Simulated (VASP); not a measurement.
Set up this calculation in VASP 6.6.1, as the native input.

```yaml
Task: single point
Functional: r2SCAN
Potentials_or_basis: VASP PAW PBE potentials, release 64 (Cs_sv, Al)
Cutoff: 520 eV
k_mesh: 8 × 8 × 8
Occupations: gaussian, width 0.1 eV
Spin: no spin polarisation
Dipole_correction: no
Further_INCAR_settings: ALGO = Normal; EDIFF = 1e-06; NBANDS = 24
```

The system is CsAl2.

```xyz
6
Lattice="0.0000 4.4583 4.4583 4.4583 0.0000 4.4583 4.4583 4.4583 0.0000" Properties=species:S:1:pos:R:3 pbc="T T T"
Cs    4.4583    4.4583    4.4583
Cs    6.6875    6.6875    6.6875
Al    1.1146    1.1146    1.1146
Al    1.1146    3.3437    3.3437
Al    3.3437    3.3437    1.1146
Al    3.3437    1.1146    3.3437
```

These files were run (other wordings do the same):

POSCAR

```
CsAl2
1.0
    0.0000000000      4.4583326553      4.4583326553
    4.4583326553      0.0000000000      4.4583326553
    4.4583326553      4.4583326553      0.0000000000
Cs Al
2 4
Direct
    0.5000000000      0.5000000000      0.5000000000
    0.7500000000      0.7500000000      0.7500000000
    0.1250000000      0.1250000000      0.1250000000
    0.6250000000      0.1250000000      0.1250000000
    0.1250000000      0.1250000000      0.6250000000
    0.1250000000      0.6250000000      0.1250000000
```

INCAR.step1

```
  ALGO = Normal
  EDIFF = 1E-4
  ENCUT = 520
  GGA = PE
  ISMEAR = 0
  LASPH = True
  LCHARG = False
  LREAL = False
  LWAVE = True
  NBANDS = 24
  NELM = 60
  PREC = Accurate
  SIGMA = 0.1
```

INCAR.step2

```
  ALGO = Normal
  EDIFF = 1E-6
  ENCUT = 520
  ISIF = 2
  ISMEAR = 0
  ISTART = 1
  LASPH = True
  LCHARG = False
  LMIXTAU = True
  LREAL = False
  LWAVE = False
  METAGGA = R2SCAN
  NBANDS = 24
  NELM = 60
  PREC = Accurate
  SIGMA = 0.1
```

KPOINTS

```
k-points
0
Gamma
  8 8 8
```

Potentials or basis: VASP PAW PBE potentials, release 64 (Cs_sv, Al).

The run is started by

```sh
$ cat potpaw_PBE.64/Cs_sv/POTCAR potpaw_PBE.64/Al/POTCAR > POTCAR
$ cp INCAR.step1 INCAR
$ mpirun -np 1 vasp_std > vasp.out
$ cp INCAR.step2 INCAR
$ mpirun -np 1 vasp_std > vasp.out
```

Results of the run:

```yaml
Pressure: 0.0 GPa
Band_gap_on_the_k_mesh: zero (bands 15 and 16 overlap by 1.87 eV)
```

Caveat: the PAW data sets were made with another functional, which shifts forces and pressure a little; spin-orbit coupling is left out, which moves the levels of the heavy elements.

Wall time 17 min on 1 thread of Oxide Virtual Turin-like Processor (shared host), peak memory 0.39 GiB.
